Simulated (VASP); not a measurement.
Wanted: the native input for a VASP 6.6.1 run.

```yaml
Task: single point
Functional: PBE
Potentials_or_basis: VASP PAW PBE potentials, release 64 (Ti_sv, C)
Cutoff: 520 eV
k_mesh: 6 × 6 × 4
Occupations: gaussian, width 0.1 eV
Spin: no spin polarisation
Dipole_correction: no
Further_INCAR_settings: ALGO = Normal; EDIFF = 1e-07; NBANDS = 34
```

The structure of TiC3 lies in POSCAR:

```
TiC3
1.0
    4.2388537077      0.0000000000      0.0000000000
   -2.1194268538      3.6709549938      0.0000000000
    0.0000000000      0.0000000000      5.1604699805
Ti C
2 6
Direct
    0.3333333333      0.6666666667      0.2500000000
    0.6666666667      0.3333333333      0.7500000000
    0.8867545492      0.7735090984      0.2500000000
    0.1132454508      0.8867545492      0.7500000000
    0.2264909016      0.1132454508      0.2500000000
    0.1132454508      0.2264909016      0.7500000000
    0.8867545492      0.1132454508      0.2500000000
    0.7735090984      0.8867545492      0.7500000000
```

The input as run:

INCAR

```
SYSTEM = TiC3
ALGO = Normal
EDIFF = 1E-7
ENCUT = 520
GGA = PE
ISIF = 2
ISMEAR = 0
LASPH = .TRUE.
LCHARG = .FALSE.
LREAL = .FALSE.
LWAVE = .FALSE.
NBANDS = 34
NELM = 80
PREC = Accurate
SIGMA = 0.1
```

KPOINTS

```
k-points
0
G
  6 6 4
  0 0 0
```

Potentials or basis: VASP PAW PBE potentials, release 64 (Ti_sv, C).

Launch:

```bash
$ cat potpaw_PBE.64/Ti_sv/POTCAR potpaw_PBE.64/C/POTCAR > POTCAR
$ mpirun -np 1 vasp_std > vasp.out
```

Results of the run:

```
Pressure               : 0.8 GPa
Largest force          : 0.152 eV/Å
Band gap on the k mesh : zero (bands 24 and 25 overlap by 1.13 eV)
```

It took 90 s on 1 thread of Intel(R) Xeon(R) Platinum 8259CL CPU @ 2.50GHz (Skylake/Cascade Lake) (shared host), peak memory 0.2 GiB.
